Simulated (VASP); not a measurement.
## ScSi2: single point with r2SCAN+rVV10

ScSi2:

```
CELL_PARAMETERS angstrom
3.98509 0.00000 0.00000
-1.99255 3.45119 0.00000
0.00000 0.00000 3.63435
ATOMIC_POSITIONS crystal
Sc 0.00000 0.00000 0.00000
Si 0.33333 0.66667 0.50000
Si 0.66667 0.33333 0.50000
```

| Item | Value |
| --- | --- |
| Program | VASP 6.6.1 |
| Task | single point |
| Functional | r2SCAN |
| Dispersion | rVV10 |
| Potentials or basis | VASP PAW PBE potentials, release 64 (Sc_sv, Si) |
| Cutoff | 550 eV |
| k mesh | 8 × 8 × 6 |
| Occupations | gaussian, width 0.05 eV |
| Spin | no spin polarisation |
| Dipole correction | no |
| Further INCAR settings | ALGO = Normal; EDIFF = 1e-06; NBANDS = 16 |

The pressure is 0.3 GPa. The band gap on the k mesh is zero (an odd number of electrons rules out a gap without spin polarisation).

Stress tensor (GPa, compression positive):
```
0.30 0.00 0.00
0.00 0.30 0.00
0.00 0.00 0.41
```

Levels at points of the mesh, in eV from the Fermi level:
```tsv
k point	band 7	band 8	band 9	band 10	band 11	band 12	band 13	band 14
(0.00, 0.00, 0.00)	-3.91	-2.06	-1.23	-0.94	0.63	0.63	1.85	1.85
(0.50, 0.00, 0.00)	-4.70	-2.90	-1.95	1.27	1.59	1.90	2.26	3.13
(0.00, 0.00, 0.50)	-2.69	-2.69	-1.46	-1.46	0.32	0.32	0.90	2.71
(0.50, 0.00, 0.50)	-4.93	-4.50	-3.83	-0.46	2.35	2.68	3.18	3.20
```

Run time: 3.3 min on 1 thread of Intel(R) Xeon(R) Processor (Emerald Rapids), with other jobs on the host, peak memory 0.29 GiB.

Caveat: the PAW data sets were made with another functional, which shifts forces and pressure a little; an odd number of electrons without spin polarisation forces a metal; a magnetic or distorted state may lie lower.
